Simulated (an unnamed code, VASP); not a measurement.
# One calculation of Ti, two programs

The input INCAR:

```
PREC = Accurate
ENCUT = 500
EDIFF = 1E-6
ISMEAR = 0
SIGMA = 0.15
LREAL = False
LASPH = True
NELM = 120
ALGO = Normal
ISIF = 2
LWAVE = False
LCHARG = False
GGA = PE
NBANDS = 19
GGA_COMPAT = False
```

Contents of KPOINTS:

```
Automatic mesh
0
Gamma
  24 24 14
```

The input POSCAR:

```
Ti
1.0
    2.9384580613      0.0000000000      0.0000000000
   -1.4692290306      2.5447793290      0.0000000000
    0.0000000000      0.0000000000      4.6506340146
Ti
2
Direct
    0.3333333333      0.6666666667      0.2403239000
    0.6666666667      0.3333333333      0.7596761000
```

Input for the unnamed code:

```yaml
crystal:
  lattice:
    - [2.9384580613, 0.0, 0.0]
    - [-1.4692290306, 2.544779329, 0.0]
    - [0.0, 0.0, 4.6506340146]
  atoms:
    - { symbol: Ti, position: [0.3333333333, 0.6666666667, 0.2403239] }
    - { symbol: Ti, position: [0.6666666667, 0.3333333333, 0.7596761] }
basis:
  ecutwfc: 420
kpoints:
  mp_grid: { grid: [24, 24, 14] }
hamiltonian:
  xc: pbe
scf:
  occupations: { method: gaussian, width: 0.15 }
output:
  forces: true
  stress: true
  eigenvalues: true
```

Change from the starting cell: mode 6 (183.9 1/cm) frozen in, largest displacement +0.045 Å.

Alike in both runs: task single point; functional PBE; k mesh 24 × 24 × 14; occupations gaussian, width 0.15 eV; no spin polarisation.

```csv
,VASP,unnamed code
version,VASP 6.6.1,unnamed code
potentials or method,"VASP PAW PBE potentials, release 64 (Ti_sv)","scalar-relativistic, plane waves, PAW"
plane-wave cutoff (eV),500,420
valence electrons in the cell,24,24
```

VASP gave:

```
gap on the k mesh at the Fermi level (eV)                     : none
pressure (GPa)                                                : 0.1
traceless stress, the component that is largest in VASP (GPa) : 0.27
rms of the force components (eV/Å)                            : 0.185
```

Question: Estimate the unnamed code's values.

Answer: gap on the k mesh at the Fermi level (eV): none; pressure (GPa): 0.4; traceless stress, the component that is largest in VASP (GPa): 0.27; rms of the force components (eV/Å): 0.186.

Atom by atom the forces differ by 0.001 eV/Å (rms over components). A gap of «none» marks a metal or a gap that the smearing closes. The functional is the same, so the differences come from potentials, cutoffs and numerics.

Run times:

- unnamed code: 7.8 s of wall time on 2 threads of an Arm Neoverse V2, started by `dft run input.yaml --threads 2 --pin off --max-ram 5120MiB --backend cpu --events-out ev --progress --plain --runs-dir out`.

Each run was timed once on a shared host, so it is rough. A time includes anything else that the run computed. The unnamed code was a development build.
